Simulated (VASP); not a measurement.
Input of a VASP 6.6.1 run:

File POSCAR:

```
CaO
1.0
    0.0030612500      2.4490000000      2.4490000000
    2.4490000000      0.0030612500      2.4490000000
    2.4520612500      2.4520612500      0.0000000000
Ca O
1 1
Direct
    0.0000000000      0.0000000000      0.0000000000
    0.5000000000      0.5000000000      0.5000000000
```

The input INCAR.step1:

```
SYSTEM = CaO
  PREC = Accurate
  ENCUT = 520
  ISMEAR = 0
  SIGMA = 0.05
  LREAL = .FALSE.
  LASPH = .TRUE.
  NELM = 80
  NBANDS = 15
  GGA = PE
  ALGO = Normal
  EDIFF = 1E-4
  LWAVE = .TRUE.
  LCHARG = .FALSE.
```

INCAR.step2

```
SYSTEM = CaO
  PREC = Accurate
  ENCUT = 520
  EDIFF = 1E-7
  ISMEAR = 0
  SIGMA = 0.05
  LREAL = .FALSE.
  LASPH = .TRUE.
  NELM = 80
  ALGO = Normal
  ISIF = 2
  LWAVE = .FALSE.
  LCHARG = .FALSE.
  METAGGA = R2SCAN
  LMIXTAU = .TRUE.
  NBANDS = 15
  ISTART = 1
```

The input KPOINTS:

```
Automatic mesh
0
G
  8 8 8
  0 0 0
```

Potentials or basis: VASP PAW PBE potentials, release 64 (Ca_sv, O).

Command:

```bash
$ cat potpaw_PBE.64/Ca_sv/POTCAR potpaw_PBE.64/O/POTCAR > POTCAR
$ cp INCAR.step1 INCAR
$ mpirun -np 1 vasp_std > vasp.out
$ cp INCAR.step2 INCAR
$ mpirun -np 1 vasp_std > vasp.out
```

**Question.** What does it give for the pressure?

**Answer.** -5.7 GPa.

**Question.** Predict the band gap on the k mesh.

**Answer.** 4.19 eV (least direct gap 4.57 eV).

Stress tensor (GPa, compression positive):
```
-5.69 -0.19  0.00
-0.19 -5.69  0.00
 0.00  0.00 -5.69
```

Caveat: the cell differs from its parent crystal (strain +0.0025 x Voigt [0, 0, 0, 0, 0, 1]); the cell stands under tension; the PAW data sets were made with another functional, which shifts forces and pressure a little. A k mesh can miss the band edges.

Run time: the r2SCAN single point behind this (2 atoms in its input) took 2.6 min on one MPI rank of Intel Xeon Platinum 8488C (Sapphire Rapids). The host was shared with other jobs, which can slow a run.
